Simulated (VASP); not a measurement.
Runs of VASP 6.6.1 on LiMgBN2. The structure is that of space group I-4m2 (No. 119), or close to it. The cells are those of the table. 

```csv
cell,k mesh,smearing,gap on the mesh (eV),pressure (GPa),largest force (eV/Å)
"a = 5.200 Å, angles 136.9, 136.9, 62.6°, 5 atoms",6 × 1 × 2,gaussian 0.1 eV,3.06,-1.1,0.21
"a = 5.200 Å, angles 136.9, 136.9, 62.6°, 5 atoms",6 × 6 × 6,fermi-dirac 0.272114 eV,2.60,-0.5,0.07
"a = 5.200 Å, angles 136.9, 136.9, 62.6°, 5 atoms",6 × 6 × 6,methfessel-paxton 0.44 eV,2.60,-0.6,0.07
"a = 5.208, b = 5.219, c = 5.243 Å, angles 137.2, 137.7, 62.0°, 5 atoms",4 × 4 × 4,fermi-dirac 0.051704 eV,2.63,-0.6,0.43
"a = 5.200 Å, angles 136.9, 136.9, 62.6°, 5 atoms",6 × 6 × 6,fermi-dirac 0.025852 eV,2.60,-0.5,0.07
"a = 5.200 Å, angles 136.9, 136.9, 62.6°, 5 atoms",6 × 6 × 6,gaussian 0.01 eV,2.60,-0.5,0.07
"a = 5.200 Å, angles 136.9, 136.9, 62.6°, 5 atoms",2 × 2 × 2,gaussian 0.1 eV,2.57,-0.4,0.15
"a = 5.200 Å, angles 136.9, 136.9, 62.6°, 5 atoms",3 × 3 × 4,gaussian 0.01 eV,2.71,-0.5,0.06
"a = 5.200 Å, angles 136.9, 136.9, 62.6°, 5 atoms","2 × 2 × 2, shifted",gaussian 0.1 eV,(a),-0.6,0.05
"a = 5.200 Å, angles 136.9, 136.9, 62.6°, 5 atoms",2 × 2 × 2,fermi-dirac 0.0680285 eV,2.57,-0.4,0.15
"a = 5.200 Å, angles 136.9, 136.9, 62.6°, 5 atoms",1 × 3 × 2,gaussian 0.1 eV,3.06,-1.1,0.21
```

Alike in all rows: task single point; level PBE; potentials or basis VASP PAW PBE potentials, release 64 (Li_sv, Mg, B, N); no spin polarisation; cutoff (eV) 750.

Q: Estimate the missing entries.

A: (a) 4.73.

Caveats: some runs use coarse meshes; so wide a smearing shifts energies and pressures (at least some runs); a shifted mesh leaves out Γ, where band edges can lie (at least some runs).

A k mesh can miss the band edges.

Time and hardware: 11 timed runs behind this (PBE single point; inputs of 5 atoms) took 28 s to 3.3 min of wall time each (median 37 s), on one MPI rank of various AMD EPYC and Intel Xeon processors. Launch command: `mpirun -np 1 vasp_std > vasp.out`. The hosts were shared with other jobs.
